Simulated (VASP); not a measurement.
# WSe2 in VASP: single point with PBEsol+D3(BJ)

Aim: the single point of WSe2 with PBEsol+D3(BJ).

Program: VASP 6.6.1. These are calculated values, not measurements. Logs are shortened: lines on timing, memory, paths and dates and some standing lists are left out, and cuts for length are marked.

## Step 1: The cell of the first run

The cell holds a slab with vacuum, 3 atoms: a = 3.344 Å, b = 3.344 Å, c = 25.040 Å, α = 90.00°, β = 90.00°, γ = 120.00°.

## Step 2: Single point, PBEsol+D3(BJ)

The input, INCAR:

```
PREC     = Accurate       # precision mode
ENCUT    = 400            # plane-wave cutoff, eV
EDIFF    = 1E-6           # SCF threshold, eV
ISMEAR   = 0              # smearing method
SIGMA    = 0.04           # smearing width, eV
LREAL    = False          # projectors in reciprocal space
LASPH    = True           # aspherical terms in the spheres
NELM     = 120            # most SCF steps
ALGO     = Normal         # electronic algorithm
ISIF     = 2              # what is computed and relaxed
LWAVE    = False          # write WAVECAR
LCHARG   = False          # write CHGCAR
LDIPOL   = True         
IDIPOL   = 3            
DIPOL    = 0.5 0.5 0.375
GGA      = PS             # functional
IVDW     = 12             # dispersion correction
NBANDS   = 20             # bands
GGA_COMPAT= False        
NELMDL   = -8
```

The input, KPOINTS:

```
Automatic mesh
0
Gamma
  12 12 1
```

The input, POSCAR:

```
WSe2
1.0
    3.3444426273      0.0000000000      0.0000000000
   -1.6722213137      2.8963722767      0.0000000000
    0.0000000000      0.0000000000     25.0400000000
Se W
2 1
Direct
    0.6666666667      0.3333333333      0.3097693844
    0.6666666667      0.3333333333      0.4406680617
    0.3333333333      0.6666666667      0.3753341390
```

Potentials or basis: VASP PAW PBE potentials, release 64 (Se, W_sv).

Run with:

```console
cat potpaw_PBE.64/Se/POTCAR potpaw_PBE.64/W_sv/POTCAR > POTCAR
mpirun -np 1 vasp_std > vasp.out
```

OUTCAR:

```text
PREC = Accurate
   ENCUT = 400
   EDIFF = 1E-6
   ISMEAR = 0
   LREAL = False
   LASPH = True
   NELM = 120
   ISIF = 2
   GGA = PS
   IVDW = 12
   NELMDL = -8
 IVDW          = 12

 ion  position               nearest neighbor table
   1  0.667  0.333  0.310-   3 2.53   3 2.53   3 2.53
   2  0.667  0.333  0.441-   3 2.53   3 2.53   3 2.53
   3  0.333  0.667  0.375-   2 2.53   2 2.53   2 2.53   1 2.53   1 2.53   1 2.53

  LATTYP: Found a hexagonal cell.
 ALAT       =     3.3444426273
 C/A-ratio  =     7.4870472573

  Lattice vectors:

 A1 = (   3.3444426273,   0.0000000000,   0.0000000000)
 A2 = (  -1.6722213137,   2.8963722767,   0.0000000000)
 A3 = (   0.0000000000,   0.0000000000,  25.0400000000)

Analysis of symmetry for initial positions (statically):
=====================================================================
 Subroutine PRICEL returns:
 Original cell was already a primitive cell.

 Routine SETGRP: Setting up the symmetry group for a
 hexagonal supercell.

 Subroutine GETGRP returns: Found  6 space group operations
 (whereof  6 operations were pure point group operations)
 out of a pool of 24 trial point group operations.

The static configuration has the point symmetry C_3v.

Analysis of symmetry for dynamics (positions and initial velocities):
=====================================================================
 Subroutine PRICEL returns:
 Original cell was already a primitive cell.

 Routine SETGRP: Setting up the symmetry group for a
 hexagonal supercell.

 Subroutine GETGRP returns: Found  6 space group operations
 (whereof  6 operations were pure point group operations)
 out of a pool of 24 trial point group operations.

The dynamic configuration has the point symmetry C_3v.

 Subroutine INISYM returns: Found  6 space group operations
 (whereof  6 operations are pure point group operations),
 and found     1 'primitive' translations

----------------------------------------------------------------------------------------

                                     Primitive cell

  volume of cell :     242.5562

  direct lattice vectors                    reciprocal lattice vectors
     3.344442627  0.000000000  0.000000000     0.299003485  0.172629742  0.000000000
    -1.672221314  2.896372277  0.000000000     0.000000000  0.345259485  0.000000000
     0.000000000  0.000000000 25.040000000     0.000000000  0.000000000  0.039936102

  length of vectors
     3.344442627  3.344442627 25.040000000     0.345259485  0.345259485  0.039936102

[... 83 lines left out ...]
   ISYM   =      2    0-nonsym 1-usesym 2-fastsym
   POTIM  = 0.5000    time-step for ionic-motion
   TEBEG  =    0.0;   TEEND  =   0.0 temperature during run
   PSTRESS=    0.0 pullay stress
   NELECT =      26.0000    total number of electrons
   NUPDOWN=      -1.0000    fix difference up-down
   EMIN   =  10.00;   EMAX   =-10.00  energy-range for DOS
   EFERMI =   0.00;   METHOD = LEGACY
   ISMEAR =     0;   SIGMA  =   0.04  broadening in eV -4-tet -1-fermi 0-gaus
   EFERMI_NEDOS =   21; number of points for ismear=-14 and -15
   IALGO  =     38    algorithm
   IMIX   =      4    mixing-type and parameters
     AMIX     =   0.40;   BMIX     =  1.00
     AMIX_MAG =   1.60;   BMIX_MAG =  1.00
  volume/ion in A,a.u.               =      80.85       545.62
  Fermi-wavevector in a.u.,A,eV,Ry     =   0.777670  1.469582  8.228396  0.604770
  Thomas-Fermi vector in A             =   1.880405
   LORBIT       =      0    0 simple, 1 ext, 2 COOP (PROOUT), +10 PAW based schemes
   GGA     = PS    functional components
   LHFCALC =     F    Hartree Fock is set to
   AEXX    =    0.0000 exact exchange contribution
   IVDW    =    12    specifies the selected vdW correction
   LEPSILON=     F    determine dielectric tensor
   LRPA    =     F    only Hartree local field effects (RPA)
 non-spin polarized calculation
 Gauss-broadening in eV      SIGMA  =   0.04
  energy-cutoff  :      400.00
  volume of cell :      242.56
 maximum number of plane-waves:      4481
 NGX is ok and might be reduce to    24
   NGX = 11   NGY = 11   NGZ = 81

 dipolmoment           0.000000      0.000000     -0.000000 electrons x Angstroem

 number of electron      25.9999999 magnetization

 dipolmoment           0.000000      0.000000      0.000290 electrons x Angstroem

 Free energy of the ion-electron system (eV)
  ---------------------------------------------------
  ext. energy  EPLUGINS =         0.00000000
  ---------------------------------------------------
  free energy    TOTEN  =       -23.19255512 eV

  energy without entropy =      -23.19255512  energy(sigma->0) =      -23.19255512

 E-fermi :  -2.2727     XC(G=0):  -3.1604

 val. band max:       -2.4843057022   @ k =   0.3333   0.3333   0.0000
 cond. band min:      -1.0910882192   @ k =   0.3333   0.3333   0.0000
 fundamental gap:      1.3932174830
 Fermi energy:        -2.2727423067

 k-point     1 :       0.0000    0.0000    0.0000
  band No.  band energies     occupation
      1     -76.4769      2.00000
      2     -40.6920      2.00000
      3     -40.6157      2.00000
      4     -40.6157      2.00000
      5     -17.1799      2.00000
      6     -15.8239      2.00000
[... 426 lines left out ...]
     19       3.8611      0.00000
     20       6.2556      0.00000

------------------------ aborting loop because EDIFF is reached ----------------------------------------

 vacuum level on the upper side and lower side of the slab       (xc-potential included)        -0.007        -0.012

 Edisp (eV)   -0.82606

 E8    (eV) :    -0.5761

  FORCE on cell =-STRESS in cart. coord.  units (eV):
  Direction    XX          YY          ZZ          XY          YZ          ZX
  --------------------------------------------------------------------------------------
  -------------------------------------------------------------------------------------
  Total      -2.49997    -2.49997     0.33544     0.00000    -0.00000     0.00000
  in kB     -16.51325   -16.51325     2.21570     0.00000    -0.00000     0.00000
  external pressure =      -10.27 kB  Pullay stress =        0.00 kB

 VOLUME and BASIS-vectors are now :
 -----------------------------------------------------------------------------
  energy-cutoff  :      400.00
  volume of cell :      242.56
      direct lattice vectors                 reciprocal lattice vectors
     3.344442627  0.000000000  0.000000000     0.299003485  0.172629742  0.000000000
    -1.672221314  2.896372277  0.000000000     0.000000000  0.345259485  0.000000000
     0.000000000  0.000000000 25.040000000     0.000000000  0.000000000  0.039936102

 POSITION                                       TOTAL-FORCE (eV/Angst)
 -----------------------------------------------------------------------------------
      1.67222      0.96546      7.75663        -0.000000     -0.000000     -0.070170
      1.67222      0.96546     11.03433        -0.000000     -0.000000      0.154199
     -0.00000      1.93091      9.39837         0.000000      0.000000     -0.084029
 -----------------------------------------------------------------------------------
    total drift:                                0.000000     -0.000000      0.000088

  FREE ENERGIE OF THE ION-ELECTRON SYSTEM (eV)
  ---------------------------------------------------
  free  energy   TOTEN  =       -24.0186173225 eV

  energy  without entropy=      -24.0186173225  energy(sigma->0) =      -24.01861732

 vacuum level on the upper side and lower side of the slab         2.749         2.743
```

OSZICAR:

```text
N       E                     dE             d eps       ncg     rms          rms(c)
DAV:   1     0.151450012905E+03    0.15145E+03   -0.11646E+04   920   0.809E+02
DAV:   2    -0.107781894318E+02   -0.16223E+03   -0.15874E+03  1028   0.207E+02
DAV:   3    -0.240541226851E+02   -0.13276E+02   -0.13216E+02  1068   0.583E+01
[... 17 lines left out ...]
DAV:  21    -0.231925389985E+02   -0.24728E-04   -0.10376E-06   816   0.254E-03    0.123E-03
DAV:  22    -0.231925469566E+02   -0.79581E-05   -0.16591E-07   748   0.140E-03    0.317E-04
DAV:  23    -0.231925526749E+02   -0.57184E-05   -0.15408E-07   684   0.877E-04    0.414E-04
DAV:  24    -0.231925547129E+02   -0.20380E-05   -0.68099E-08   692   0.514E-04    0.127E-04
DAV:  25    -0.231925551194E+02   -0.40651E-06   -0.71216E-09   560   0.210E-04
   1 F= -.24018617E+02 E0= -.24018617E+02  d E =-.222340E-15
```

Wall time 1.8 min (1 thread of Intel Xeon 8481C, shared host); peak memory 0.33 GiB.

What came out:

```yaml
Free_energy: -24.0186 eV
Largest_force: 0.154 eV/Å
Band_gap_on_the_k_mesh: 1.39 eV
Dispersion_energy_per_atom: -0.275 eV
```

Forces on the atoms (eV/Å):
```
Se   0.000  0.000 -0.070
Se   0.000  0.000  0.154
W    0.000  0.000 -0.084
```

Levels at points of the mesh, in eV from the valence-band top:
| k point | band 9 | band 10 | band 11 | band 12 | band 13 | band 14 | band 15 | band 16 | band 17 | band 18 |
| --- | --- | --- | --- | --- | --- | --- | --- | --- | --- | --- |
| (0.00, 0.00, 0.00) | -2.51 | -1.92 | -1.36 | -1.36 | -0.11 | 2.90 | 2.90 | 3.16 | 3.16 | 4.30 |
| (0.50, 0.00, 0.00) | -4.14 | -3.06 | -1.93 | -1.05 | -0.92 | 2.26 | 2.67 | 3.75 | 4.35 | 4.49 |

Caveat: the PAW data sets were made with another functional, which shifts forces and pressure a little; spin-orbit coupling is left out, which moves the levels of the heavy elements.
